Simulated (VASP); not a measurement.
Set up this calculation in VASP 6.6.1, as the native input.

```yaml
Task: single point
Functional: LDA
Potentials_or_basis: VASP PAW LDA potentials, release 64 (Sr_sv, Mn_pv, As)
Cutoff: 520 eV
k_mesh: 12 × 12 × 6
Occupations: gaussian, width 0.05 eV
Spin: no spin polarisation
Dipole_correction: no
Further_INCAR_settings: ALGO = Fast; EDIFF = 1e-06; NBANDS = 31
```

The structure of SrMn2As2 lies in POSCAR:

```
SrMn2As2
1.0
    3.8647221419      0.0000000000      0.0000000000
   -1.9323610710      3.3469475534      0.0000000000
    0.0000000000      0.0000000000      7.1882659168
Sr Mn As
1 2 2
Direct
    0.0000000000      0.0000000000      0.0000000000
    0.6666666667      0.3333333333      0.3928715265
    0.3333333333      0.6666666667      0.6071284735
    0.6666666667      0.3333333333      0.7147113051
    0.3333333333      0.6666666667      0.2852886949
```

One way to write it, as run:

INCAR

```
ALGO = Fast
EDIFF = 1E-6
ENCUT = 520
ISIF = 2
ISMEAR = 0
LASPH = T
LCHARG = F
LREAL = F
LWAVE = F
NBANDS = 31
NELM = 60
PREC = Accurate
SIGMA = 0.05
```

KPOINTS

```
k-points
0
Gamma
  12 12 6
```

Potentials or basis: VASP PAW LDA potentials, release 64 (Sr_sv, Mn_pv, As).

Launch:

```sh
$ cat potpaw_LDA.64/Sr_sv/POTCAR potpaw_LDA.64/Mn_pv/POTCAR potpaw_LDA.64/As/POTCAR > POTCAR
$ mpirun -np 1 vasp_std > vasp.out
```

Results of the run:

| Quantity | Value |
| --- | --- |
| Pressure | -3.3 GPa |
| Largest force | 0.635 eV/Å |
| Band gap on the k mesh | zero (bands 23 and 24 overlap by 0.37 eV) |

Caveat: the cell stands under tension; the run has no spin polarisation.

Wall time 3.3 min on 1 thread of Intel(R) Xeon(R) 6975P-C (Granite Rapids), with other jobs on the host, peak memory 0.39 GiB.
